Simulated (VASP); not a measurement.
Ca, 1 atom in the cell. It takes space group I4/mmm (No. 139, tetragonal). The conventional cell has a = 4.410 Å, b = 4.410 Å, c = 4.392 Å, α = 90.00°, β = 90.00°, γ = 90.00°. Ca (site symmetry 4/mmm) has 14 Ca at 3.81 to 4.41 Å within 5.0 Å. This isn't the form of Ca at room conditions, which is fcc.

| Quantity | Value |
| --- | --- |
| Program | VASP 6.6.1 |
| Task | relaxation of cell and atoms |
| Functional | r2SCAN |
| Potentials or basis | VASP PAW PBE potentials, release 64 (Ca_sv) |
| Cutoff | 600 eV |
| k mesh | 9 × 9 × 9 |
| Occupations | fermi-dirac, width 0.05 eV |
| Spin | no spin polarisation |
| Target pressure | 10 GPa |
| Dipole correction | no |
| Further INCAR settings | ALGO = Normal; EDIFF = 1e-06; IBRION = 2; EDIFFG = -0.01; NSW = 60; ISIF = 3 |

Potentials or basis: VASP PAW PBE potentials, release 64 (Ca_sv).

Command:

```bash
$ cat potpaw_PBE.64/Ca_sv/POTCAR > POTCAR
$ cp INCAR.step1 INCAR
$ mpirun -np 1 vasp_std > vasp.out
$ cp INCAR.step2 INCAR
$ mpirun -np 1 vasp_std > vasp.out
```

Hardware: 1 thread of Intel(R) Xeon(R) 6975P-C (Granite Rapids), with other jobs on the host.

Task: How long does it take, and how much memory?

Result: It took 8.1 min on 1 thread of Intel(R) Xeon(R) 6975P-C (Granite Rapids) (shared host), peak memory 0.21 GiB. Counts: k points 75, ion steps 14.
